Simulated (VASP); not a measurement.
Crystal: InGaO2.

```
In Ga O
1.0
     1.54287    1.02737    6.71510
    -3.04366    1.98427   13.42988
    -0.01999   -1.62389    6.66258
In Ga O
2 2 4
Direct
  0.99962 0.99089 0.02259
  0.98472 0.51132 0.00338
  0.48923 0.24746 0.51557
  0.47523 0.74979 0.52180
  0.12747 0.05809 0.11197
  0.12903 0.56290 0.10174
  0.91365 0.45335 0.83886
  0.90463 0.93412 0.89293
```

```yaml
Program: VASP 6.6.1
Task: relaxation of cell and atoms
Functional: PBE
Potentials_or_basis: VASP PAW PBE potentials, release 64 (In_d, Ga_d, O)
Cutoff: 520 eV
k_mesh: 9 × 5 × 9
Occupations: gaussian, width 0.15 eV
Spin: no spin polarisation
```

At the start: pressure -1.0 GPa; volume 13.51 Å³/atom.

Q: How do energy, volume and symmetry change on relaxing?

A: Over 15 steps the energy falls by 41.2 meV/atom and the volume is 13.26 Å³/atom (-1.9 %); space group P1 (No. 1, to 0.1 Å) before, R-3m (No. 166, to 0.1 Å).

Step by step:
| step | energy change (eV) | largest force (eV/Å) | pressure (GPa) | volume (Å³) |
| --- | --- | --- | --- | --- |
| 1 | 0.0000 | 1.6107 | -1.04 | 108.06 |
| 2 | -0.2556 | 0.6433 | -0.79 | 106.67 |
| 3 | -0.2588 | 0.6162 | -0.33 | 106.47 |
| 4 | -0.3156 | 0.2127 | 0.49 | 105.73 |
| 5 | -0.3185 | 0.1706 | 0.59 | 105.54 |
| 6 | -0.3264 | 0.1071 | -0.27 | 106.30 |
| 7 | -0.3265 | 0.1043 | -0.57 | 106.40 |
| 8 | -0.3286 | 0.0688 | 0.12 | 105.94 |
| 9 | -0.3286 | 0.0686 | 0.01 | 106.01 |
| 10 | -0.3286 | 0.0678 | 0.21 | 105.99 |
| 11 | -0.3286 | 0.0694 | 0.18 | 106.00 |
| 12 | -0.3292 | 0.0475 | 0.00 | 106.11 |
| 13 | -0.3292 | 0.0404 | 0.01 | 106.11 |
| 14 | -0.3292 | 0.0414 | -0.06 | 106.11 |
| 15 | -0.3295 | 0.0126 | 0.00 | 106.06 |

Final structure:
```yaml
crystal:
  lattice:
    - [1.51805, 0.87966, 6.62335]
    - [-3.04773, 1.75961, 13.24862]
    - [-0.00215, -1.75206, 6.62386]
  atoms:
    - { symbol: In, position: [0.99608, 0.00109, 0.00782] }
    - { symbol: In, position: [0.99648, 0.50111, 0.00752] }
    - { symbol: Ga, position: [0.50570, 0.25103, 0.49836] }
    - { symbol: Ga, position: [0.50531, 0.75107, 0.49841] }
    - { symbol: O, position: [0.11975, 0.05874, 0.11425] }
    - { symbol: O, position: [0.12032, 0.55879, 0.11385] }
    - { symbol: O, position: [0.89044, 0.44296, 0.88404] }
    - { symbol: O, position: [0.88950, 0.94314, 0.88458] }
```

Run time: the PBE cell relaxation behind this (8 atoms in its input) took 1.8 h of wall time on 8 MPI ranks of Intel Xeon Platinum 8375C (Ice Lake). Command: `mpirun -np 8 vasp_std > vasp.out`. The host was shared with other jobs, which can slow a run.
